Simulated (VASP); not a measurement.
System: K, in a box.

```
CELL_PARAMETERS angstrom
10.50000 0.00000 0.00000
0.00000 11.00000 0.00000
0.00000 0.00000 11.50000
ATOMIC_POSITIONS crystal
K 0.50000 0.50455 0.50000
```

Base run:

| Property | Result |
| --- | --- |
| Program | VASP 6.6.1 |
| Functional | revPBE |
| Dispersion | D3(BJ) |
| Potentials or basis | VASP PAW PBE potentials, release 64 (K_sv) |
| Cutoff | 400 eV |
| k mesh | 1 × 1 × 1 |
| Occupations | gaussian, width 0.005 eV |
| Spin | collinear spin |
| Starting moments | [0.5] μB |

Its results: gap between the frontier levels 0.87 eV; net moment 1.00 μB per cell; site moments K +0.03 μB.

Question: The run is repeated on the same cell with these changes: functional from revPBE to PBE. What comes out?

Answer: Gap between the frontier levels 1.05 eV; net moment 1.00 μB per cell; site moments K +0.04 μB.

Wall times: revPBE+D3(BJ) single point, 3.9 min on one MPI rank of Intel Xeon (Emerald Rapids); PBE+D3(BJ) single point, 4.3 min on one MPI rank of Intel Xeon 8481C. This isn't a like-for-like benchmark. The hosts were shared with other jobs.
